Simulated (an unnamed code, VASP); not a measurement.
# GaN: VASP beside the unnamed code

Contents of INCAR:

```
PREC     = Accurate       # precision mode
ENCUT    = 600            # plane-wave cutoff, eV
EDIFF    = 1E-6           # SCF threshold, eV
ISMEAR   = 0              # smearing method
SIGMA    = 0.02           # smearing width, eV
LREAL    = False          # projectors in reciprocal space
LASPH    = True           # aspherical terms in the spheres
NELM     = 80             # most SCF steps
ALGO     = Normal         # electronic algorithm
ISIF     = 3              # what is computed and relaxed
LWAVE    = False          # write WAVECAR
LCHARG   = False          # write CHGCAR
IBRION   = 2              # ionic algorithm
NSW      = 100            # ionic steps
EDIFFG   = -0.002         # ionic threshold
```

The input KPOINTS:

```
Automatic mesh
0
Gamma
  10 10 10
```

The input POSCAR:

```
GaN
1.0
    0.0000000000      2.2535006100      2.2535006100
    2.2535006100      0.0000000000      2.2535006100
    2.2535006100      2.2535006100      0.0000000000
Ga N
1 1
Direct
    0.0000000000      0.0000000000      0.0000000000
    0.2500000000      0.2500000000      0.2500000000
```

Input for the unnamed code:

```yaml
crystal:
  lattice:
    - [0.0, 2.25350061, 2.25350061]
    - [2.25350061, 0.0, 2.25350061]
    - [2.25350061, 2.25350061, 0.0]
  atoms:
    - { symbol: Ga, position: [0.0, 0.0, 0.0] }
    - { symbol: "N", position: [0.25, 0.25, 0.25] }
basis:
  ecutwfc: 600.0
kpoints:
  mp_grid: { grid: [10, 10, 10] }
hamiltonian:
  xc: lda
  pseudopotentials: { kind: paw, paw: { folder: soft_1 } }
scf:
  occupations: { method: gaussian, width: 0.02 }
output:
  forces: true
  stress: true
  eigenvalues: true
relax:
  adjacent_minimum: "off"
  f_tol: 0.002
  max_steps: 80
  cell: { stress_tol: 0.02 }
```

Alike in both runs: task relaxation of cell and atoms; functional LDA; k mesh 10 × 10 × 10; occupations gaussian, width 0.02 eV; no spin polarisation.

|  | VASP | unnamed code |
| --- | --- | --- |
| version | VASP 6.6.1 | unnamed code |
| potentials or method | VASP PAW LDA potentials, release 64 (Ga_d, N), cutoff 600 eV | scalar-relativistic, plane waves, PAW |
| valence electrons in the cell | 18 | 18 |

The unnamed code gave:

* gap on the k mesh at the Fermi level, each at its own relaxed structure (eV): 1.96
* relaxed volume (Å³/atom): 11.05
* relaxed cell length with the largest relative difference (Å): 3.150

Question: Estimate VASP's values.

Answer: gap on the k mesh at the Fermi level, each at its own relaxed structure (eV): 1.94; relaxed volume (Å³/atom): 11.11; relaxed cell length with the largest relative difference (Å): 3.156.

LDA's correlation is that of Perdew and Zunger in VASP and of Perdew and Wang (1992) in the unnamed code.

Time and hardware:

|  | VASP | unnamed code |
| --- | --- | --- |
| wall time | not given | 6 s |
| run on | 1 core | 2 threads |
| processor | Intel Xeon 8259CL | Intel Xeon 6975P-C (Granite Rapids) |
| launch command | `mpirun -np 1 vasp_std > vasp.out` | `dft run input.yaml --threads 2 --pin off --max-ram 6144MiB --backend cpu --events-out ev --progress --plain --runs-dir out` |

Each run was timed once on a shared host, so it is rough. The unnamed code's time covers its whole relaxation, of 5 steps. The unnamed code was a development build.
